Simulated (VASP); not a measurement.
# Be3Te2S (P4mm) in VASP: single point with PBE

Aim: the single point of Be3Te2S with PBE.

Program: VASP 6.6.1. These are calculated values, not measurements. Logs are shortened: lines on timing, memory, paths and dates and some standing lists are left out, and cuts for length are marked.

## Step 1: The cell of the first run

It takes space group P4mm (No. 99, tetragonal). The conventional cell has a = 3.404 Å, b = 3.404 Å, c = 11.054 Å, α = 90.00°, β = 90.00°, γ = 90.00°. Within 3.5 Å of Be (site symmetry 4mm) lie 5 Te at 2.48 to 2.57 Å and 8 Be at 2.88 to 3.40 Å. Within 3.2 Å of Be (site symmetry 4mm) lie 4 S at 2.41 Å. Within 3.5 Å of Be (site symmetry 4mm) lie 5 Te at 2.48 to 2.57 Å and 8 Be at 2.88 to 3.40 Å. Te (site symmetry 4mm) has 6 Be at 2.48 to 3.35 Å and 4 Te at 3.40 Å within 3.5 Å. Within 3.5 Å of Te (site symmetry 4mm) lie 5 Be at 2.48 to 2.57 Å and 4 Te at 3.40 Å. S (site symmetry 4mm) has 4 Be at 2.41 Å within 3.2 Å.

The cell was generated, and may not be a known phase.

## Step 2: Single point, PBE

Input file INCAR:

```
SYSTEM = Be3Te2S
  PREC = Accurate
  ENCUT = 600
  EDIFF = 1E-6
  ISMEAR = 0
  SIGMA = 0.15
  LREAL = .False.
  LASPH = .True.
  NELM = 120
  ALGO = Normal
  ISIF = 2
  LWAVE = .False.
  LCHARG = .True.
  GGA = PE
  LELF = .True.
  LVHAR = .True.
  NBANDS = 21
  GGA_COMPAT = .False.
```

Input file KPOINTS:

```
regular mesh
0
Gamma
  4 4 2
  0 0 0
```

Input file POSCAR:

```
Be3Te2S
1.0
    3.4039765548      0.0000000000      0.0000000000
    0.0000000000      3.4039765548      0.0000000000
    0.0000000000      0.0000000000     11.0539469059
Be Te S
3 2 1
Direct
    0.0000000000      0.0000000000      0.6922249849
    0.0000000000      0.0000000000      0.2204057894
    0.5000000000      0.5000000000      0.8354859941
    0.0000000000      0.0000000000      0.9169899008
    0.5000000000      0.5000000000      0.6108393171
    0.5000000000      0.5000000000      0.2240559837
```

Potentials or basis: VASP PAW PBE potentials, release 64 (Be, Te, S).

The run is started by

```bash
cat potpaw_PBE.64/Be/POTCAR potpaw_PBE.64/Te/POTCAR potpaw_PBE.64/S/POTCAR > POTCAR
mpirun -np 1 vasp_std > vasp.out
```

OUTCAR:

```text
SYSTEM = Be3Te2S
   PREC = Accurate
   ENCUT = 600
   EDIFF = 1E-6
   ISMEAR = 0
   LREAL = .False.
   LASPH = .True.
   NELM = 120
   ISIF = 2
   GGA = PE

 ion  position               nearest neighbor table
   1  0.000  0.000  0.692-   4 2.48   5 2.57   5 2.57   5 2.57   5 2.57
   2  0.000  0.000  0.220-   6 2.41   6 2.41   6 2.41   6 2.41
   3  0.500  0.500  0.835-   5 2.48   4 2.57   4 2.57   4 2.57   4 2.57
   4  0.000  0.000  0.917-   1 2.48   3 2.57   3 2.57   3 2.57   3 2.57
   5  0.500  0.500  0.611-   3 2.48   1 2.57   1 2.57   1 2.57   1 2.57
   6  0.500  0.500  0.224-   2 2.41   2 2.41   2 2.41   2 2.41

  LATTYP: Found a simple tetragonal cell.
 ALAT       =     3.4039765548
 C/A-ratio  =     3.2473628205

  Lattice vectors:

 A1 = (   3.4039765548,   0.0000000000,   0.0000000000)
 A2 = (   0.0000000000,   3.4039765548,   0.0000000000)
 A3 = (   0.0000000000,   0.0000000000,  11.0539469059)

Analysis of symmetry for initial positions (statically):
=====================================================================
 Subroutine PRICEL returns:
 Original cell was already a primitive cell.

 Routine SETGRP: Setting up the symmetry group for a
 simple tetragonal supercell.

 Subroutine GETGRP returns: Found  8 space group operations
 (whereof  8 operations were pure point group operations)
 out of a pool of 16 trial point group operations.

The static configuration has the point symmetry C_4v.

Analysis of symmetry for dynamics (positions and initial velocities):
=====================================================================
 Subroutine PRICEL returns:
 Original cell was already a primitive cell.

 Routine SETGRP: Setting up the symmetry group for a
 simple tetragonal supercell.

 Subroutine GETGRP returns: Found  8 space group operations
 (whereof  8 operations were pure point group operations)
 out of a pool of 16 trial point group operations.

The dynamic configuration has the point symmetry C_4v.

 Subroutine INISYM returns: Found  8 space group operations
 (whereof  8 operations are pure point group operations),
 and found     1 'primitive' translations

----------------------------------------------------------------------------------------

[... 86 lines left out ...]
   NELM   =    120;   NELMIN=  2; NELMDL= -5     # of ELM steps
   EDIFF  = 0.1E-05   stopping-criterion for ELM
   LREAL  =      F    real-space projection
   EDIFFG = 0.1E-04   stopping-criterion for IOM
   NSW    =      0    number of steps for IOM
   IBRION =     -1    ionic relax: 0-MD 1-quasi-New 2-CG
   NFREE  =      0    steps in history (QN), initial steepest desc. (CG)
   ISIF   =      2    stress and relaxation
   ISYM   =      2    0-nonsym 1-usesym 2-fastsym
   POTIM  = 0.5000    time-step for ionic-motion
   TEBEG  =    0.0;   TEEND  =   0.0 temperature during run
   PSTRESS=    0.0 pullay stress
   NELECT =      24.0000    total number of electrons
   NUPDOWN=      -1.0000    fix difference up-down
   EMIN   =  10.00;   EMAX   =-10.00  energy-range for DOS
   EFERMI =   0.00;   METHOD = LEGACY
   ISMEAR =     0;   SIGMA  =   0.15  broadening in eV -4-tet -1-fermi 0-gaus
   EFERMI_NEDOS =   21; number of points for ismear=-14 and -15
   IALGO  =     38    algorithm
   IMIX   =      4    mixing-type and parameters
     AMIX     =   0.40;   BMIX     =  1.00
     AMIX_MAG =   1.60;   BMIX_MAG =  1.00
  volume/ion in A,a.u.               =      21.35       144.06
  Fermi-wavevector in a.u.,A,eV,Ry     =   0.936803  1.770302 11.940479  0.877600
  Thomas-Fermi vector in A             =   2.063850
   LORBIT       =      0    0 simple, 1 ext, 2 COOP (PROOUT), +10 PAW based schemes
   GGA     = PE    functional components
   LHFCALC =     F    Hartree Fock is set to
   AEXX    =    0.0000 exact exchange contribution
   IVDW    =     0    specifies the selected vdW correction
   LEPSILON=     F    determine dielectric tensor
   LRPA    =     F    only Hartree local field effects (RPA)
 non-spin polarized calculation
 Gauss-broadening in eV      SIGMA  =   0.15
  energy-cutoff  :      600.00
  volume of cell :      128.08
 maximum number of plane-waves:      4316
 NGX is ok and might be reduce to    28
   NGX = 13   NGY = 13   NGZ = 45

 number of electron      24.0000001 magnetization

 Free energy of the ion-electron system (eV)
  ---------------------------------------------------
  ext. energy  EPLUGINS =         0.00000000
  ---------------------------------------------------
  free energy    TOTEN  =       -20.71293252 eV

  energy without entropy =      -20.68890145  energy(sigma->0) =      -20.70091699

 E-fermi :   5.5098     XC(G=0):  -8.8075

 val. band max:        5.1782123291   @ k =   0.5000   0.5000   0.0000
 cond. band min:       5.6271553695   @ k =   0.5000   0.2500   0.5000
 fundamental gap:      0.4489430404
 Fermi energy:         5.5098276173

 k-point     1 :       0.0000    0.0000    0.0000
  band No.  band energies     occupation
      1      -9.0016      2.00000
      2      -8.0438      2.00000
      3      -7.7082      2.00000
      4      -1.3698      2.00000
      5       1.2650      2.00000
      6       2.9131      2.00000
[... 277 lines left out ...]
     20      10.6245      0.00000
     21      10.8355      0.00000

------------------------ aborting loop because EDIFF is reached ----------------------------------------

  FORCE on cell =-STRESS in cart. coord.  units (eV):
  Direction    XX          YY          ZZ          XY          YZ          ZX
  --------------------------------------------------------------------------------------
  -------------------------------------------------------------------------------------
  Total        0.0762773      0.0762773      0.0395649      0.0000000      0.0000000      0.0000000
  in kB        0.9541476      0.9541476      0.4949142      0.0000000      0.0000000      0.0000000
  external PRESSURE =       0.8010698 kB  Pullay stress =       0.0000000 kB

 VOLUME and BASIS-vectors are now :
 -----------------------------------------------------------------------------
  energy-cutoff  :      600.00
  volume of cell :      128.08
      direct lattice vectors                 reciprocal lattice vectors
     3.403976555  0.000000000  0.000000000     0.293774056  0.000000000  0.000000000
     0.000000000  3.403976555  0.000000000     0.000000000  0.293774056  0.000000000
     0.000000000  0.000000000 11.053946906     0.000000000  0.000000000  0.090465425

 POSITION                                       TOTAL-FORCE (eV/Angst)
 -----------------------------------------------------------------------------------
      0.00000      0.00000      7.65182         0.000000      0.000000     -0.030207
      0.00000      0.00000      2.43635        -0.000000      0.000000      0.013508
      1.70199      1.70199      9.23542        -0.000000      0.000000      0.018266
      0.00000      0.00000     10.13636        -0.000000      0.000000      0.010118
      1.70199      1.70199      6.75219        -0.000000     -0.000000      0.008451
      1.70199      1.70199      2.47670        -0.000000     -0.000000     -0.020136
 -----------------------------------------------------------------------------------
    total drift:                               -0.000000      0.000000     -0.000035

  FREE ENERGIE OF THE ION-ELECTRON SYSTEM (eV)
  ---------------------------------------------------
  free  energy   TOTEN  =       -20.7129325182 eV

  energy  without entropy=      -20.6889014523  energy(sigma->0) =      -20.70091699
```

stdout:

```text
POSCAR found type information on POSCAR BeTeS
 POSCAR found :  3 types and       6 ions
 scaLAPACK will be used
 LDA part: xc-table for (Slater+PW92), standard interpolation
 POSCAR, INCAR and KPOINTS ok, starting setup
 FFT: planning ... GRIDC
 FFT: planning ... GRID_SOFT
 FFT: planning ... GRID
 WAVECAR not read
 entering main loop
```

It took 32 s on 1 thread of Intel Xeon 8481C, shared host; peak memory 0.26 GiB.

What came out:

```
Free energy            : -20.7129 eV
Pressure               : 0.1 GPa
Largest force          : 0.030 eV/Å
Band gap on the k mesh : zero (bands 12 and 13 overlap by 1.56 eV)
```

Forces in eV/Å, atoms in the order of the input:
```
Be   0.000  0.000 -0.030
Be   0.000  0.000  0.014
Be   0.000  0.000  0.018
Te   0.000  0.000  0.010
Te   0.000  0.000  0.008
S    0.000  0.000 -0.020
```

Caveat: the k points lie up to 0.46 Å⁻¹ apart, too coarse for converged energies and pressures of a metal; spin-orbit coupling is left out, which moves the levels of the heavy elements; this functional lacks dispersion, which binds layers or chains, so the pressure and a relaxed spacing across them are unreliable.

The gap in the log of VASP goes by the Fermi energy; the results here count the filled bands.